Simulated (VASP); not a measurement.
Runs of VASP 6.6.1 on C. The structure is that of space group P6_3/mmc (No. 194), or close to it. The cells are those of the table. 

| task | level | potentials or basis | cell | cutoff (eV) | gap on the mesh (eV) | pressure (GPa) |
| --- | --- | --- | --- | --- | --- | --- |
| relaxation of cell and atoms | PBE | VASP PAW PBE potentials, release 64 (C) | relaxed from a = 2.512, b = 2.512, c = 4.070 Å, angles 90.0, 90.0, 120.0°, 2 atoms | 600 | none | 0.0 |
| electric field gradients | PBEsol | VASP PAW PBE potentials, release 64 (C) | a = 2.130, b = 2.130, c = 3.541 Å, angles 90.0, 90.0, 120.0°, 2 atoms | 520 | none | -7.4 |
| electric field gradients | LDA | VASP PAW LDA potentials, release 64 (C) | a = 2.130, b = 2.130, c = 3.541 Å, angles 90.0, 90.0, 120.0°, 2 atoms | 520 | none | -10.8 |
| single point | LDA | VASP PAW LDA potentials, release 64 (C) | a = 2.130, b = 2.130, c = 3.541 Å, angles 90.0, 90.0, 120.0°, 2 atoms | 600 | none | (a) |
| electric field gradients | r2SCAN | VASP PAW PBE potentials, release 64 (C) | a = 2.130, b = 2.130, c = 3.541 Å, angles 90.0, 90.0, 120.0°, 2 atoms | 580 | none | 2.4 |

Alike in all rows: no spin polarisation; k mesh 17 × 17 × 9; smearing fermi-dirac 0.03 eV.

Task: Fill in the values left out.

Result: (a) -11.0.

Caveats: the cell stands under tension (at least some runs); the PAW data sets were made with another functional, which shifts forces and pressure a little (at least some runs).

A gap of «none» marks levels without a gap at the run's occupations.

Cost: 5 timed runs behind this (inputs of 2 atoms) took 12 s to 1.7 min of wall time each (median 13 s), on one MPI rank of Intel Xeon (Emerald Rapids) or Intel Xeon 8481C. For example: LDA single point, 12 s; PBE cell relaxation, 96 s. Launch command: `mpirun -np 1 vasp_std > vasp.out`. The times give a sense of scale, and aren't a controlled comparison. The hosts were shared with other jobs.
